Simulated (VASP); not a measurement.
# Pd (Fd-3m) in VASP: further runs

Pd is run at these levels: LDA; tasks: single point.

Program: VASP 6.6.1. These are calculated values, not measurements. Logs are shortened: lines on timing, memory, paths and dates and some standing lists are left out, and cuts for length are marked.

### Step 1. The cell of the first run

It takes space group Fd-3m (No. 227, cubic). The conventional cell has a = 5.835 Å, b = 5.835 Å, c = 5.835 Å, α = 90.00°, β = 90.00°, γ = 90.00°. Within 3.3 Å of Pd (site symmetry -43m) lie 4 Pd at 2.53 Å.

This isn't the form of Pd at room conditions, which is fcc.

### Step 2. Single point, LDA (24.83 Å³/atom)

Contents of INCAR:

```
SYSTEM = Pd
  PREC = Accurate
  ENCUT = 500
  EDIFF = 1E-6
  ISMEAR = -1
  SIGMA = 0.1
  LREAL = .False.
  LASPH = .True.
  NELM = 120
  ALGO = Normal
  ISIF = 2
  LWAVE = .False.
  LCHARG = .False.
  NBANDS = 17
  GGA_COMPAT = .False.
```

Contents of KPOINTS:

```
regular mesh
0
Gamma
  11 11 11
  0 0 0
```

Contents of POSCAR:

```
Pd
1.0
    0.0000000000      2.9172829026      2.9172829026
    2.9172829026      0.0000000000      2.9172829026
    2.9172829026      2.9172829026      0.0000000000
Pd
2
Direct
    0.1250000000      0.1250000000      0.1250000000
    0.8750000000      0.8750000000      0.8750000000
```

Potentials or basis: VASP PAW LDA potentials, release 64 (Pd).

The run is started by

```
> cat potpaw_LDA.64/Pd/POTCAR > POTCAR
> mpirun -np 1 vasp_std > vasp.out
```

OUTCAR:

```text
SYSTEM = Pd
   PREC = Accurate
   ENCUT = 500
   EDIFF = 1E-6
   ISMEAR = -1
   LREAL = .False.
   LASPH = .True.
   NELM = 120
   ISIF = 2

 ion  position               nearest neighbor table
   1  0.125  0.125  0.125-   2 2.53   2 2.53   2 2.53   2 2.53
   2  0.875  0.875  0.875-   1 2.53   1 2.53   1 2.53   1 2.53

  LATTYP: Found a face centered cubic cell.
 ALAT       =     5.8345658052

  Lattice vectors:

 A1 = (   0.0000000000,   2.9172829026,   2.9172829026)
 A2 = (   2.9172829026,   0.0000000000,   2.9172829026)
 A3 = (   2.9172829026,   2.9172829026,   0.0000000000)

Analysis of symmetry for initial positions (statically):
=====================================================================
 Subroutine PRICEL returns:
 Original cell was already a primitive cell.

 Routine SETGRP: Setting up the symmetry group for a
 face centered cubic supercell.

 Subroutine GETGRP returns: Found 48 space group operations
 (whereof 12 operations were pure point group operations)
 out of a pool of 48 trial point group operations.

The static configuration has the point symmetry D_3d.
 The point group associated with its full space group is O_h .

Analysis of symmetry for dynamics (positions and initial velocities):
=====================================================================
 Subroutine PRICEL returns:
 Original cell was already a primitive cell.

 Routine SETGRP: Setting up the symmetry group for a
 face centered cubic supercell.

 Subroutine GETGRP returns: Found 48 space group operations
 (whereof 12 operations were pure point group operations)
 out of a pool of 48 trial point group operations.

The dynamic configuration has the point symmetry D_3d.
 The point group associated with its full space group is O_h .

 Subroutine INISYM returns: Found 48 space group operations
 (whereof 12 operations are pure point group operations),
 and found     1 'primitive' translations

----------------------------------------------------------------------------------------

                                     Primitive cell

  volume of cell :      49.6553

  direct lattice vectors                    reciprocal lattice vectors
     0.000000000  2.917282903  2.917282903    -0.171392359  0.171392359  0.171392359
     2.917282903  0.000000000  2.917282903     0.171392359 -0.171392359  0.171392359
     2.917282903  2.917282903  0.000000000     0.171392359  0.171392359 -0.171392359

  length of vectors
     4.125661046  4.125661046  4.125661046     0.296860275  0.296860275  0.296860275

  position of ions in fractional coordinates (direct lattice)
     0.125000000  0.125000000  0.125000000
     0.875000000  0.875000000  0.875000000

  ion indices of the primitive-cell ions
   primitive index   ion index
                 1           1
                 2           2

----------------------------------------------------------------------------------------

 KPOINTS: regular mesh

Automatic generation of k-mesh.
 Grid dimensions read from file:
 generate k-points for:   11   11   11

 Generating k-lattice:

  Cartesian coordinates                     Fractional coordinates (reciprocal lattice)
    -0.015581124  0.015581124  0.015581124     0.090909091  0.000000000  0.000000000
     0.015581124 -0.015581124  0.015581124     0.000000000  0.090909091  0.000000000
     0.015581124  0.015581124 -0.015581124     0.000000000  0.000000000  0.090909091

  Length of vectors
     0.026987298  0.026987298  0.026987298

  Shift w.r.t. Gamma in fractional coordinates (k-lattice)
     0.000000000  0.000000000  0.000000000

 Subroutine IBZKPT returns following result:
 ===========================================

 Found     56 irreducible k-points:

 Following reciprocal coordinates:
            Coordinates               Weight
  0.000000  0.000000  0.000000      1.000000
  0.090909  0.000000  0.000000      8.000000
  0.181818  0.000000  0.000000      8.000000
  0.272727  0.000000  0.000000      8.000000
  0.363636  0.000000  0.000000      8.000000
  0.454545  0.000000  0.000000      8.000000
[... 16 lines left out ...]
 -0.272727  0.181818  0.000000     24.000000
 -0.181818  0.181818  0.000000     12.000000
 [... further k-points ...]
   k-points           NKPTS =     56   k-points in BZ     NKDIM =     56   number of bands    NBANDS=     17
   number of dos      NEDOS =    301   number of ions     NIONS =      2
   total plane-waves  NPLWV =  27000
   dimension x,y,z NGX =    30 NGY =   30 NGZ =   30
   dimension x,y,z NGXF=    60 NGYF=   60 NGZF=   60
   ions per type =               2
   NGX,Y,Z   is equivalent  to a cutoff of  12.09, 12.09, 12.09 a.u.
   NGXF,Y,Z  is equivalent  to a cutoff of  24.18, 24.18, 24.18 a.u.
 SYSTEM =  Pd
   PREC   = accura    normal or accurate (medium, high low for compatibility)
   ISTART =      0    job   : 0-new  1-cont  2-samecut
   ICHARG =      2    charge: 1-file 2-atom 10-const
   ISPIN  =      1    spin polarized calculation?
   LNONCOLLINEAR =      F non collinear calculations
   LSORBIT =      F    spin-orbit coupling
   LASPH  =      T    aspherical Exc in radial PAW
   ENCUT  =  500.0 eV  36.75 Ry    6.06 a.u.   7.52  7.52  7.52*2*pi/ulx,y,z
   NELM   =    120;   NELMIN=  2; NELMDL= -5     # of ELM steps
   EDIFF  = 0.1E-05   stopping-criterion for ELM
   LREAL  =      F    real-space projection
   EDIFFG = 0.1E-04   stopping-criterion for IOM
   NSW    =      0    number of steps for IOM
   IBRION =     -1    ionic relax: 0-MD 1-quasi-New 2-CG
   NFREE  =      0    steps in history (QN), initial steepest desc. (CG)
   ISIF   =      2    stress and relaxation
   ISYM   =      2    0-nonsym 1-usesym 2-fastsym
   POTIM  = 0.5000    time-step for ionic-motion
   TEBEG  =    0.0;   TEEND  =   0.0 temperature during run
   PSTRESS=    0.0 pullay stress
   NELECT =      20.0000    total number of electrons
   NUPDOWN=      -1.0000    fix difference up-down
   EMIN   =  10.00;   EMAX   =-10.00  energy-range for DOS
   EFERMI =   0.00;   METHOD = LEGACY
   ISMEAR =    -1;   SIGMA  =   0.10  broadening in eV -4-tet -1-fermi 0-gaus
   EFERMI_NEDOS =   21; number of points for ismear=-14 and -15
   IALGO  =     38    algorithm
   IMIX   =      4    mixing-type and parameters
     AMIX     =   0.40;   BMIX     =  1.00
     AMIX_MAG =   1.60;   BMIX_MAG =  1.00
  volume/ion in A,a.u.               =      24.83       167.55
  Fermi-wavevector in a.u.,A,eV,Ry     =   1.209009  2.284696 19.887681  1.461703
  Thomas-Fermi vector in A             =   2.344600
   LORBIT       =      0    0 simple, 1 ext, 2 COOP (PROOUT), +10 PAW based schemes
   GGA     = CA    functional components
   LHFCALC =     F    Hartree Fock is set to
   AEXX    =    0.0000 exact exchange contribution
   IVDW    =     0    specifies the selected vdW correction
   LEPSILON=     F    determine dielectric tensor
   LRPA    =     F    only Hartree local field effects (RPA)
 non-spin polarized calculation
  energy-cutoff  :      500.00
  volume of cell :       49.66
 maximum number of plane-waves:      1283
 NGX is ok and might be reduce to    30

 number of electron      20.0000002 magnetization

 Free energy of the ion-electron system (eV)
  ---------------------------------------------------
  ext. energy  EPLUGINS =         0.00000000
  ---------------------------------------------------
  free energy    TOTEN  =       -10.12039498 eV

  energy without entropy =       -9.94138008  energy(sigma->0) =      -10.03088753

 E-fermi :   3.4746     XC(G=0): -10.2434

 val. band max:        3.4707861172   @ k =  -0.3636   0.3636   0.1818
 cond. band min:       3.4870254557   @ k =  -0.3636   0.4545   0.0909
 fundamental gap:      0.0162393386
 Fermi energy:         3.4745665618

 k-point     1 :       0.0000    0.0000    0.0000
  band No.  band energies     occupation
      1      -1.0100      2.00000
      2       0.2386      2.00000
      3       0.2386      2.00000
      4       0.3378      2.00000
      5       0.3378      2.00000
      6       0.3378      2.00000
[... 9 lines left out ...]
     16      15.2998      0.00000
     17      15.2999      0.00000

 k-point     2 :       0.0909    0.0000    0.0000
  band No.  band energies     occupation
      1      -0.8943      2.00000
      2       0.1461      2.00000
      3       0.1461      2.00000
      4       0.3400      2.00000
      5       0.4609      2.00000
      6       0.4609      2.00000
[... 9 lines left out ...]
     16      15.9498      0.00000
     17      16.0705      0.00000

 k-point     3 :       0.1818    0.0000    0.0000
  band No.  band energies     occupation
      1      -0.5728      2.00000
      2       0.0741      2.00000
      3       0.0741      2.00000
      4       0.3564      2.00000
      5       0.6005      2.00000
      6       0.6005      2.00000
[... 9 lines left out ...]
     16      16.2741      0.00000
     17      16.5762      0.00000

 k-point     4 :       0.2727    0.0000    0.0000
  band No.  band energies     occupation
      1      -0.1562      2.00000
      2       0.0687      2.00000
      3       0.0687      2.00000
      4       0.4142      2.00000
      5       0.6554      2.00000
      6       0.6554      2.00000
[... 9 lines left out ...]
     16      16.2381      0.00000
     17      16.2571      0.00000

 k-point     5 :       0.3636    0.0000    0.0000
  band No.  band energies     occupation
      1       0.1261      2.00000
      2       0.1261      2.00000
      3       0.1415      2.00000
      4       0.5019      2.00000
      5       0.6019      2.00000
      6       0.6019      2.00000
[... 9 lines left out ...]
     16      15.9611      0.00000
     17      15.9681      0.00000

 k-point     6 :       0.4545    0.0000    0.0000
  band No.  band energies     occupation
      1       0.2135      2.00000
      2       0.2135      2.00000
      3       0.2825      2.00000
      4       0.5004      2.00000
      5       0.5004      2.00000
      6       0.5036      2.00000
[... 9 lines left out ...]
     16      15.8030      0.00000
     17      15.8030      0.00000

 k-point     7 :       0.0909    0.0909    0.0000
  band No.  band energies     occupation
      1      -0.8543      2.00000
      2       0.0430      2.00000
      3       0.2967      2.00000
      4       0.3351      2.00000
      5       0.3351      2.00000
      6       0.5688      2.00000
[... 9 lines left out ...]
     16      15.5099      0.00000
     17      16.8779      0.00000

 k-point     8 :       0.1818    0.0909    0.0000
  band No.  band energies     occupation
      1      -0.5966      2.00000
      2      -0.0441      2.00000
      3       0.2327      2.00000
      4       0.3377      2.00000
      5       0.4690      2.00000
      6       0.7166      2.00000
[... 9 lines left out ...]
     16      14.9881      0.00000
     17      16.7236      0.00000
[... 203 lines left out ...]
      1      -0.1851      2.00000
      2       0.1567      2.00000
      3       0.2787      2.00000
      4       0.5076      2.00000
      5       0.6701      2.00000
      6       1.0297      2.00000
[... 9 lines left out ...]
     16      15.3917      0.00000
     17      18.0798      0.00000

 k-point    20 :       0.4545    0.1818    0.0000
  band No.  band energies     occupation
      1      -0.1562      2.00000
      2       0.2021      2.00000
      3       0.2326      2.00000
      4       0.6651      2.00000
      5       0.7388      2.00000
      6       0.9586      2.00000
[... 9 lines left out ...]
     16      16.7760      0.00000
     17      17.8064      0.00000

 k-point    21 :      -0.4545    0.1818    0.0000
  band No.  band energies     occupation
      1      -0.1283      2.00000
      2       0.1371      2.00000
      3       0.2878      2.00000
      4       0.6902      2.00000
      5       0.8238      2.00000
      6       0.8454      2.00000
[... 9 lines left out ...]
     16      17.1460      0.00000
     17      17.3752      0.00000

 k-point    22 :      -0.3636    0.1818    0.0000
  band No.  band energies     occupation
      1      -0.0870      2.00000
      2       0.0250      2.00000
      3       0.4038      2.00000
      4       0.5948      2.00000
      5       0.7187      2.00000
      6       0.9702      2.00000
[... 9 lines left out ...]
     16      16.9126      0.00000
     17      17.0389      0.00000

 k-point    23 :      -0.2727    0.1818    0.0000
  band No.  band energies     occupation
      1      -0.0592      2.00000
      2      -0.0303      2.00000
      3       0.4287      2.00000
      4       0.5097      2.00000
      5       0.5692      2.00000
      6       1.0312      2.00000
[... 9 lines left out ...]
     16      16.7572      0.00000
     17      16.8247      0.00000

 k-point    24 :      -0.1818    0.1818    0.0000
  band No.  band energies     occupation
      1      -0.0856      2.00000
      2      -0.0693      2.00000
      3       0.3115      2.00000
      4       0.3346      2.00000
      5       0.5575      2.00000
      6       0.9477      2.00000
[... 9 lines left out ...]
     16      16.5544      0.00000
     17      16.5620      0.00000

 [... further k-points ...]
[... 5 lines left out ...]
  --------------------------------------------------------------------------------------
  -------------------------------------------------------------------------------------
  Total       -2.4818170     -2.4818170     -2.4818170     -0.0000000     -0.0000000      0.0000000
  in kB      -80.0782736    -80.0782736    -80.0782736     -0.0000000     -0.0000000      0.0000000
  external PRESSURE =     -80.0782736 kB  Pullay stress =       0.0000000 kB

 VOLUME and BASIS-vectors are now :
 -----------------------------------------------------------------------------
  energy-cutoff  :      500.00
  volume of cell :       49.66
      direct lattice vectors                 reciprocal lattice vectors
     0.000000000  2.917282903  2.917282903    -0.171392359  0.171392359  0.171392359
     2.917282903  0.000000000  2.917282903     0.171392359 -0.171392359  0.171392359
     2.917282903  2.917282903  0.000000000     0.171392359  0.171392359 -0.171392359

 POSITION                                       TOTAL-FORCE (eV/Angst)
 -----------------------------------------------------------------------------------
      0.72932      0.72932      0.72932        -0.000000     -0.000000     -0.000000
      5.10525      5.10525      5.10525         0.000000      0.000000      0.000000
 -----------------------------------------------------------------------------------
    total drift:                               -0.000000      0.000000      0.000000

  FREE ENERGIE OF THE ION-ELECTRON SYSTEM (eV)
  ---------------------------------------------------
  free  energy   TOTEN  =       -10.1203949829 eV

  energy  without entropy=       -9.9413800832  energy(sigma->0) =      -10.03088753
```

It took 34 s on 1 thread of Intel Xeon 8481C, shared host; peak memory 0.17 GiB.

What came out:

| Property | Result |
| --- | --- |
| Free energy | -10.1204 eV |
| Pressure | -8.0 GPa |
| Band gap on the k mesh | zero (bands 10 and 11 overlap by 0.34 eV) |

Caveat: the cell stands under tension.

### Step 3. Single point, LDA (20.39 Å³/atom)

This run uses another cell than the first one, of 20.39 Å³/atom.

Contents of INCAR:

```
PREC     = Accurate       # precision mode
ENCUT    = 500            # plane-wave cutoff, eV
EDIFF    = 1E-6           # SCF threshold, eV
ISMEAR   = -1             # smearing method
SIGMA    = 0.1            # smearing width, eV
LREAL    = False          # projectors in reciprocal space
LASPH    = True           # aspherical terms in the spheres
NELM     = 120            # most SCF steps
ALGO     = Normal         # electronic algorithm
ISIF     = 2              # what is computed and relaxed
LWAVE    = False          # write WAVECAR
LCHARG   = True           # write CHGCAR
LELF     = True           # ELF
LVHAR    = True         
NBANDS   = 17             # bands
GGA_COMPAT= False
```

Contents of KPOINTS:

```
Automatic mesh
0
Gamma
  11 11 11
```

Contents of POSCAR:

```
Pd
1.0
    0.0000000000      2.7321328617      2.7321328617
    2.7321328617      0.0000000000      2.7321328617
    2.7321328617      2.7321328617      0.0000000000
Pd
2
Direct
    0.1250000000      0.1250000000      0.1250000000
    0.8750000000      0.8750000000      0.8750000000
```

Potentials or basis: VASP PAW LDA potentials, release 64 (Pd).

The run is started by

```
> cat potpaw_LDA.64/Pd/POTCAR > POTCAR
> mpirun -np 1 vasp_std > vasp.out
```

Wall time 29 s (1 thread of Intel Xeon 8481C, shared host); peak memory 0.16 GiB.

Results (log left out):

```yaml
Free_energy: -10.1803 eV
Pressure: 9.4 GPa
Band_gap_on_the_k_mesh: zero (bands 10 and 11 overlap by 0.53 eV)
```

Levels at points of the mesh, in eV from the Fermi level:
| k point | band 7 | band 8 | band 9 | band 10 | band 11 | band 12 | band 13 | band 14 |
| --- | --- | --- | --- | --- | --- | --- | --- | --- |
| (0.00, 0.00, 0.00) | -1.74 | -1.74 | -1.74 | -0.15 | -0.15 | 12.90 | 12.90 | 12.90 |

Caveat: the cell stands under pressure.

### Step 4. Single point, LDA (19.51 Å³/atom)

This run uses another cell than the first one, of 19.51 Å³/atom.

Contents of INCAR:

```
  PREC = Accurate
  ENCUT = 500
  EDIFF = 1E-6
  ISMEAR = -1
  SIGMA = 0.1
  LREAL = False
  LASPH = True
  NELM = 120
  ALGO = Normal
  ISIF = 2
  LWAVE = False
  LCHARG = False
  NBANDS = 17
  GGA_COMPAT = False
```

Contents of KPOINTS:

```
regular mesh
0
Gamma
  11 11 11
```

Contents of POSCAR:

```
Pd
1.0
    0.0000000000      2.6919486000      2.6919486000
    2.6919486000      0.0000000000      2.6919486000
    2.6919486000      2.6919486000      0.0000000000
Pd
2
Direct
    0.1250000000      0.1250000000      0.1250000000
    0.8750000000      0.8750000000      0.8750000000
```

The run is started by

```
> cat potpaw_LDA.64/Pd/POTCAR > POTCAR
> mpirun -np 1 vasp_std > vasp.out
```

It took 17 s on 1 thread of Intel Xeon 8481C, shared host; peak memory 0.16 GiB.

Results (log left out):

| Quantity | Value |
| --- | --- |
| Free energy | -10.0384 eV |
| Pressure | 16.4 GPa |
| Band gap on the k mesh | zero (bands 10 and 11 overlap by 0.56 eV) |

Levels at points of the mesh, in eV from the Fermi level:
```csv
k point,band 6,band 7,band 8,band 9,band 10,band 11,band 12,band 13,band 14,band 15
"(0.00, 0.00, 0.00)",-4.34,-1.86,-1.86,-1.86,-0.15,-0.15,13.17,13.20,13.20,13.20
```

Caveat: the cell stands under pressure.

### Step 5. The runs side by side

| cell | gap on the mesh (eV) | pressure (GPa) |
| --- | --- | --- |
| a = 4.126 Å, angles 60.0°, 2 atoms | none | -8.0 |
| a = 3.864 Å, angles 60.0°, 2 atoms | none | 9.4 |
| a = 3.807 Å, angles 60.0°, 2 atoms | none | 16.4 |

Alike in all rows: task single point; level LDA; potentials or basis VASP PAW LDA potentials, release 64 (Pd); no spin polarisation; k mesh 11 × 11 × 11; cutoff (eV) 500; smearing fermi-dirac 0.1 eV.

Caveats: the cell stands under pressure (at least some runs); the cell stands under tension (at least some runs).

Absolute energies hang on the potentials; compare differences alone.
